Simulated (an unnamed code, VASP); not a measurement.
**CsI: VASP beside the unnamed code**

File INCAR:

```
SYSTEM = CsI
ALGO     = Normal         ! electronic algorithm
EDIFF    = 1E-6           ! SCF threshold, eV
ENCUT    = 500            ! plane-wave cutoff, eV
GGA_COMPAT= .FALSE.      
ISIF     = 2              ! what is computed and relaxed
ISMEAR   = 0              ! smearing method
LASPH    = .TRUE.         ! aspherical terms in the spheres
LCHARG   = .FALSE.        ! write CHGCAR
LREAL    = .FALSE.        ! projectors in reciprocal space
LWAVE    = .FALSE.        ! write WAVECAR
NBANDS   = 15             ! bands
NELM     = 120            ! most SCF steps
PREC     = Accurate       ! precision mode
SIGMA    = 0.01           ! smearing width, eV
```

KPOINTS

```
k-points
0
G
  6 6 6
  0 0 0
```

Contents of POSCAR:

```
CsI
1.0
    4.6080836004      0.0000000000      0.0000000000
    0.0000000000      4.6080836004      0.0000000000
    0.0000000000      0.0000000000      4.6080836004
Cs I
1 1
Direct
    0.0000000000      0.0000000000      0.0000000000
    0.5000000000      0.5000000000      0.5000000000
```

Input for the unnamed code:

```yaml
crystal:
  lattice:
    - [4.6080836004, 0.0, 0.0]
    - [0.0, 4.6080836004, 0.0]
    - [0.0, 0.0, 4.6080836004]
  atoms:
    - { symbol: Cs, position: [0.0, 0.0, 0.0] }
    - { symbol: I, position: [0.5, 0.5, 0.5] }
kpoints:
  mp_grid: { grid: [6, 6, 6] }
  band_path:
    path:
      - [0.0, 0.0, 0.0]
      - [0.0, 0.5, 0.0]
      - [0.5, 0.5, 0.0]
      - [0.5, 0.5, 0.5]
      - [0.0, 0.5, 0.5]
    npoints: 1
hamiltonian:
  xc: lda
scf:
  occupations: { method: fixed }
  n_extra_bands: 4
output:
  forces: true
  stress: true
  eigenvalues: true
```

Alike in both runs: task single point; functional LDA; k mesh 6 × 6 × 6; no spin polarisation.

```csv
,VASP,unnamed code
version,VASP 6.6.1,unnamed code
potentials or method,"VASP PAW LDA potentials, release 64 (Cs_sv, I)","plane waves, PAW"
plane-wave cutoff (eV),500,420
occupations,"gaussian, width 0.01 eV",fixed
valence electrons in the cell,16,26
```

```csv
,VASP,unnamed code,unnamed code less VASP
gap on the k mesh at the Fermi level (eV),3.45,3.44,-0.008
pressure (GPa),-1.6,-1.6,-0.03
```

LDA's correlation is that of Perdew and Zunger in VASP and of Perdew and Wang (1992) in the unnamed code. VASP's potentials hold 16 valence electrons a cell and the unnamed code's 26, so a difference there can come from the potentials and not from the codes.

Spin-orbit coupling is off throughout.

How long it took:

|  | VASP | unnamed code |
| --- | --- | --- |
| wall time | not given | 1.5 s |
| run on | 1 core | 2 threads |
| processor | Intel Xeon Platinum 8488C (Sapphire Rapids) | Arm Neoverse V1 |
| launch command | `mpirun -np 1 vasp_std > vasp.out` | `dft run input.yaml --threads 2 --pin off --max-ram 2211MiB --backend cpu --events-out ev --progress --plain --runs-dir out` |

Each time is that of a single run on a shared host, so it is rough. A time includes anything else that the run computed. The unnamed code was a development build.
